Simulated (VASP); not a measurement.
# Pt (Fm-3m) in VASP: further runs

Pt is run at these levels: PBEsol; tasks: single point, relaxation of cell and atoms.

Everything below comes from runs of VASP 6.6.1. Logs are shortened: lines on timing, memory, paths and dates and some standing lists are left out, and cuts for length are marked.

### 1 The cell of the first run

Symmetry: Fm-3m, No. 225, cubic system. Conventional cell: a = 3.918 Å, b = 3.918 Å, c = 3.918 Å, α = 90.00°, β = 90.00°, γ = 90.00°. Within 3.7 Å of Pt (site symmetry m-3m) lie 12 Pt at 2.77 Å.

### 2 Single point, PBEsol

File INCAR:

```
PREC = Accurate
ENCUT = 500
EDIFF = 1E-6
ISMEAR = 0
SIGMA = 0.1
LREAL = F
LASPH = T
NELM = 120
ALGO = Normal
ISIF = 2
LWAVE = F
LCHARG = F
GGA = PS
NBANDS = 11
GGA_COMPAT = F
```

File KPOINTS:

```
Automatic mesh
0
Gamma
  16 16 16
```

File POSCAR:

```
Pt
1.0
    0.0000000000      1.9588232733      1.9588232733
    1.9588232733      0.0000000000      1.9588232733
    1.9588232733      1.9588232733      0.0000000000
Pt
1
Direct
    0.0000000000      0.0000000000      0.0000000000
```

Potentials or basis: VASP PAW PBE potentials, release 64 (Pt).

Launch:

```
> cat potpaw_PBE.64/Pt/POTCAR > POTCAR
> mpirun -np 1 vasp_std > vasp.out
```

OUTCAR:

```text
PREC = Accurate
   ENCUT = 500
   EDIFF = 1E-6
   ISMEAR = 0
   LREAL = F
   LASPH = T
   NELM = 120
   ISIF = 2
   GGA = PS

 ion  position               nearest neighbor table
   1  0.000  0.000  0.000-

  LATTYP: Found a face centered cubic cell.
 ALAT       =     3.9176465466

  Lattice vectors:

 A1 = (   0.0000000000,   1.9588232733,   1.9588232733)
 A2 = (   1.9588232733,   0.0000000000,   1.9588232733)
 A3 = (   1.9588232733,   1.9588232733,   0.0000000000)

Analysis of symmetry for initial positions (statically):
=====================================================================
 Subroutine PRICEL returns:
 Original cell was already a primitive cell.

 Routine SETGRP: Setting up the symmetry group for a
 face centered cubic supercell.

 Subroutine GETGRP returns: Found 48 space group operations
 (whereof 48 operations were pure point group operations)
 out of a pool of 48 trial point group operations.

The static configuration has the point symmetry O_h .

Analysis of symmetry for dynamics (positions and initial velocities):
=====================================================================
 Subroutine PRICEL returns:
 Original cell was already a primitive cell.

 Routine SETGRP: Setting up the symmetry group for a
 face centered cubic supercell.

 Subroutine GETGRP returns: Found 48 space group operations
 (whereof 48 operations were pure point group operations)
 out of a pool of 48 trial point group operations.

The dynamic configuration has the point symmetry O_h .

 Subroutine INISYM returns: Found 48 space group operations
 (whereof 48 operations are pure point group operations),
 and found     1 'primitive' translations

----------------------------------------------------------------------------------------

                                     Primitive cell

  volume of cell :      15.0320

  direct lattice vectors                    reciprocal lattice vectors
     0.000000000  1.958823273  1.958823273    -0.255255289  0.255255289  0.255255289
     1.958823273  0.000000000  1.958823273     0.255255289 -0.255255289  0.255255289
     1.958823273  1.958823273  0.000000000     0.255255289  0.255255289 -0.255255289

  length of vectors
     2.770194439  2.770194439  2.770194439     0.442115129  0.442115129  0.442115129

  position of ions in fractional coordinates (direct lattice)
     0.000000000  0.000000000  0.000000000

  ion indices of the primitive-cell ions
   primitive index   ion index
                 1           1

----------------------------------------------------------------------------------------

 KPOINTS: Automatic mesh

Automatic generation of k-mesh.
 Grid dimensions read from file:
 generate k-points for:   16   16   16

 Generating k-lattice:

  Cartesian coordinates                     Fractional coordinates (reciprocal lattice)
    -0.015953456  0.015953456  0.015953456     0.062500000  0.000000000  0.000000000
     0.015953456 -0.015953456  0.015953456     0.000000000  0.062500000  0.000000000
     0.015953456  0.015953456 -0.015953456     0.000000000  0.000000000  0.062500000

  Length of vectors
     0.027632196  0.027632196  0.027632196

  Shift w.r.t. Gamma in fractional coordinates (k-lattice)
     0.000000000  0.000000000  0.000000000

 Subroutine IBZKPT returns following result:
 ===========================================

 Found    145 irreducible k-points:

 Following reciprocal coordinates:
            Coordinates               Weight
  0.000000  0.000000  0.000000      1.000000
  0.062500  0.000000  0.000000      8.000000
  0.125000  0.000000  0.000000      8.000000
  0.187500  0.000000  0.000000      8.000000
  0.250000  0.000000  0.000000      8.000000
  0.312500  0.000000  0.000000      8.000000
[... 16 lines left out ...]
 -0.125000  0.062500  0.000000     24.000000
 -0.062500  0.062500  0.000000     12.000000
 [... further k-points ...]
   k-points           NKPTS =    145   k-points in BZ     NKDIM =    145   number of bands    NBANDS=     11
   number of dos      NEDOS =    301   number of ions     NIONS =      1
   total plane-waves  NPLWV =   8000
   dimension x,y,z NGX =    20 NGY =   20 NGZ =   20
   dimension x,y,z NGXF=    40 NGYF=   40 NGZF=   40
   ions per type =               1
   NGX,Y,Z   is equivalent  to a cutoff of  12.00, 12.00, 12.00 a.u.
   NGXF,Y,Z  is equivalent  to a cutoff of  24.00, 24.00, 24.00 a.u.
 SYSTEM =  unknown system
   PREC   = accura    normal or accurate (medium, high low for compatibility)
   ISTART =      0    job   : 0-new  1-cont  2-samecut
   ICHARG =      2    charge: 1-file 2-atom 10-const
   ISPIN  =      1    spin polarized calculation?
   LNONCOLLINEAR =      F non collinear calculations
   LSORBIT =      F    spin-orbit coupling
   LASPH  =      T    aspherical Exc in radial PAW
   ENCUT  =  500.0 eV  36.75 Ry    6.06 a.u.   5.05  5.05  5.05*2*pi/ulx,y,z
   NELM   =    120;   NELMIN=  2; NELMDL= -5     # of ELM steps
   EDIFF  = 0.1E-05   stopping-criterion for ELM
   LREAL  =      F    real-space projection
   EDIFFG = 0.1E-04   stopping-criterion for IOM
   NSW    =      0    number of steps for IOM
   IBRION =     -1    ionic relax: 0-MD 1-quasi-New 2-CG
   NFREE  =      0    steps in history (QN), initial steepest desc. (CG)
   ISIF   =      2    stress and relaxation
   ISYM   =      2    0-nonsym 1-usesym 2-fastsym
   POTIM  = 0.5000    time-step for ionic-motion
   TEBEG  =    0.0;   TEEND  =   0.0 temperature during run
   PSTRESS=    0.0 pullay stress
   NELECT =      10.0000    total number of electrons
   NUPDOWN=      -1.0000    fix difference up-down
   EMIN   =  10.00;   EMAX   =-10.00  energy-range for DOS
   EFERMI =   0.00;   METHOD = LEGACY
   ISMEAR =     0;   SIGMA  =   0.10  broadening in eV -4-tet -1-fermi 0-gaus
   EFERMI_NEDOS =   21; number of points for ismear=-14 and -15
   IALGO  =     38    algorithm
   IMIX   =      4    mixing-type and parameters
     AMIX     =   0.40;   BMIX     =  1.00
     AMIX_MAG =   1.60;   BMIX_MAG =  1.00
  volume/ion in A,a.u.               =      15.03       101.44
  Fermi-wavevector in a.u.,A,eV,Ry     =   1.429123  2.700651 27.788434  2.042392
  Thomas-Fermi vector in A             =   2.549111
   LORBIT       =      0    0 simple, 1 ext, 2 COOP (PROOUT), +10 PAW based schemes
   GGA     = PS    functional components
   LHFCALC =     F    Hartree Fock is set to
   AEXX    =    0.0000 exact exchange contribution
   IVDW    =     0    specifies the selected vdW correction
   LEPSILON=     F    determine dielectric tensor
   LRPA    =     F    only Hartree local field effects (RPA)
 non-spin polarized calculation
 Gauss-broadening in eV      SIGMA  =   0.10
  energy-cutoff  :      500.00
  volume of cell :       15.03
 maximum number of plane-waves:       392
   NGX = 11   NGY = 11   NGZ = 11

 number of electron      10.0000001 magnetization

 Free energy of the ion-electron system (eV)
  ---------------------------------------------------
  ext. energy  EPLUGINS =         0.00000000
  ---------------------------------------------------
  free energy    TOTEN  =        -6.96736303 eV

  energy without entropy =       -6.95633253  energy(sigma->0) =       -6.96184778

 E-fermi :  11.1380     XC(G=0): -13.6482

 val. band max:       11.1276824169   @ k =  -0.4375   0.1250   0.0625
 cond. band min:      11.1587491369   @ k =  -0.4375   0.3125   0.0000
 fundamental gap:      0.0310667199
 Fermi energy:        11.1380053284

 k-point     1 :       0.0000    0.0000    0.0000
  band No.  band energies     occupation
      1       0.8264      2.00000
      2       7.3299      2.00000
      3       7.3299      2.00000
      4       7.3299      2.00000
      5       9.5206      2.00000
      6       9.5206      2.00000
      7      25.7743      0.00000
      8      30.7511      0.00000
      9      30.7511      0.00000
     10      30.7511      0.00000
     11      36.0627      0.00000

 k-point     2 :       0.0625    0.0000    0.0000
  band No.  band energies     occupation
      1       0.9842      2.00000
      2       7.2586      2.00000
      3       7.3930      2.00000
      4       7.3930      2.00000
      5       9.4850      2.00000
      6       9.4850      2.00000
      7      26.0214      0.00000
      8      29.9233      0.00000
      9      30.9946      0.00000
     10      30.9946      0.00000
     11      36.9710      0.00000

 k-point     3 :       0.1250    0.0000    0.0000
  band No.  band energies     occupation
      1       1.4394      2.00000
      2       7.0835      2.00000
      3       7.5510      2.00000
      4       7.5510      2.00000
      5       9.4176      2.00000
      6       9.4176      2.00000
      7      26.6740      0.00000
      8      28.2766      0.00000
      9      31.6962      0.00000
     10      31.6962      0.00000
     11      37.4025      0.00000

 k-point     4 :       0.1875    0.0000    0.0000
  band No.  band energies     occupation
      1       2.1249      2.00000
      2       6.9191      2.00000
      3       7.6998      2.00000
      4       7.6998      2.00000
      5       9.4407      2.00000
      6       9.4407      2.00000
      7      26.4286      0.00000
      8      27.4065      0.00000
      9      32.7584      0.00000
     10      32.7584      0.00000
     11      35.4817      0.00000
[... 239 lines left out ...]
 k-point    22 :      -0.1875    0.0625    0.0000
  band No.  band energies     occupation
      1       2.5127      2.00000
      2       6.7837      2.00000
      3       7.7540      2.00000
      4       7.8154      2.00000
      5       9.1540      2.00000
      6       9.8538      2.00000
      7      25.8686      0.00000
      8      27.7168      0.00000
      9      31.7806      0.00000
     10      33.9819      0.00000
     11      34.1711      0.00000

 k-point    23 :      -0.1250    0.0625    0.0000
  band No.  band energies     occupation
      1       1.7807      2.00000
      2       6.9248      2.00000
      3       7.6669      2.00000
      4       7.6883      2.00000
      5       9.1607      2.00000
      6       9.6251      2.00000
      7      27.1204      0.00000
      8      27.6747      0.00000
      9      31.1316      0.00000
     10      32.7406      0.00000
     11      36.0956      0.00000

 k-point    24 :      -0.0625    0.0625    0.0000
  band No.  band energies     occupation
      1       1.2421      2.00000
      2       7.1270      2.00000
      3       7.4807      2.00000
      4       7.5252      2.00000
      5       9.3252      2.00000
      6       9.5472      2.00000
      7      26.4104      0.00000
      8      29.1421      0.00000
      9      30.8221      0.00000
     10      31.6555      0.00000
     11      37.7906      0.00000

 [... further k-points ...]

------------------------ aborting loop because EDIFF is reached ----------------------------------------

  FORCE on cell =-STRESS in cart. coord.  units (eV):
  Direction    XX          YY          ZZ          XY          YZ          ZX
  --------------------------------------------------------------------------------------
  -------------------------------------------------------------------------------------
  Total       -0.0351316     -0.0351316     -0.0351316      0.0000000      0.0000000     -0.0000000
  in kB       -3.7444920     -3.7444920     -3.7444920      0.0000000      0.0000000     -0.0000000
  external PRESSURE =      -3.7444920 kB  Pullay stress =       0.0000000 kB

 VOLUME and BASIS-vectors are now :
 -----------------------------------------------------------------------------
  energy-cutoff  :      500.00
  volume of cell :       15.03
      direct lattice vectors                 reciprocal lattice vectors
     0.000000000  1.958823273  1.958823273    -0.255255289  0.255255289  0.255255289
     1.958823273  0.000000000  1.958823273     0.255255289 -0.255255289  0.255255289
     1.958823273  1.958823273  0.000000000     0.255255289  0.255255289 -0.255255289

 POSITION                                       TOTAL-FORCE (eV/Angst)
 -----------------------------------------------------------------------------------
      0.00000      0.00000      0.00000         0.000000      0.000000      0.000000
 -----------------------------------------------------------------------------------
    total drift:                               -0.000000      0.000000      0.000000

  FREE ENERGIE OF THE ION-ELECTRON SYSTEM (eV)
  ---------------------------------------------------
  free  energy   TOTEN  =        -6.9673630311 eV

  energy  without entropy=       -6.9563325337  energy(sigma->0) =       -6.96184778
```

Wall time 10 s (1 thread of Intel Xeon 8481C, shared host); peak memory 0.14 GiB.

Results:

```yaml
Free_energy: -6.9674 eV
Pressure: -0.4 GPa
Band_gap_on_the_k_mesh: zero (bands 5 and 6 overlap by 2.24 eV)
```

Caveat: the PAW data sets were made with another functional, which shifts forces and pressure a little; spin-orbit coupling is left out, which moves the levels of the heavy elements.

### 3 Relaxation of cell and atoms, PBEsol

File INCAR:

```
SYSTEM = Pt
  ALGO = Normal
  EDIFF = 1E-7
  EDIFFG = -0.001
  ENCUT = 500
  GGA = PS
  GGA_COMPAT = .FALSE.
  IBRION = 2
  ISIF = 3
  ISMEAR = -1
  LASPH = .TRUE.
  LCHARG = .FALSE.
  LREAL = .FALSE.
  LWAVE = .FALSE.
  NELM = 120
  NELMIN = 4
  NSW = 80
  PREC = Accurate
  SIGMA = 0.15
```

File KPOINTS:

```
k-points
0
G
  16 16 16
  0 0 0
```

POSCAR is that of step 2.

Potentials or basis: VASP PAW PBE potentials, release 64 (Pt).

Launch:

```
> cat potpaw_PBE.64/Pt/POTCAR > POTCAR
> mpirun -np 1 vasp_std > vasp.out
```

Wall time 18 s (1 thread of Intel Xeon 8481C, shared host); peak memory 0.15 GiB.

Results (log left out):

```yaml
Free_energy: -7.0259 eV
Relaxed_volume: 15.05 Å³/atom
Relaxed_cell: a = 2.772 Å, b = 2.772 Å, c = 2.772 Å, α = 60.00°, β = 60.00°, γ = 60.00°
Space_group_after_relaxing_to_0.1_Å: Fm-3m (No. 225)
Energy_gained_by_relaxing: 0.0 meV/atom
Ionic_steps: 3
Pressure_after_relaxing: 0.0 GPa
Band_gap_on_the_k_mesh: zero (bands 5 and 6 overlap by 2.24 eV)
```

Final structure:
```cif
data_structure
_symmetry_space_group_name_H-M 'P 1'
_symmetry_Int_Tables_number 1
_cell_length_a 2.7716
_cell_length_b 2.7716
_cell_length_c 2.7716
_cell_angle_alpha 60.000
_cell_angle_beta 60.000
_cell_angle_gamma 60.000
_cell_volume 15.05
loop_
_atom_site_label
_atom_site_type_symbol
_atom_site_fract_x
_atom_site_fract_y
_atom_site_fract_z
_atom_site_occupancy
Pt1 Pt 0.00000 0.00000 0.00000 1
```

Levels at points of the mesh, in eV from the Fermi level:
| k point | band 1 | band 2 | band 3 | band 4 | band 5 | band 6 | band 7 | band 8 | band 9 |
| --- | --- | --- | --- | --- | --- | --- | --- | --- | --- |
| (0.00, 0.00, 0.00) | -10.33 | -3.83 | -3.83 | -3.83 | -1.65 | -1.65 | 14.60 | 19.57 | 19.57 |
| (0.50, 0.00, 0.00) | -7.40 | -3.89 | -3.89 | -0.57 | 0.03 | 0.03 | 5.80 | 14.16 | 18.94 |
| (0.50, 0.50, 0.00) | -7.14 | -6.68 | 0.00 | 0.48 | 0.48 | 1.69 | 8.83 | 11.32 | 11.32 |

Caveat: the PAW data sets were made with another functional, which shifts forces and pressure a little; spin-orbit coupling is left out, which moves the levels of the heavy elements.

The gap in the log of VASP goes by the Fermi energy; the results here count the filled bands.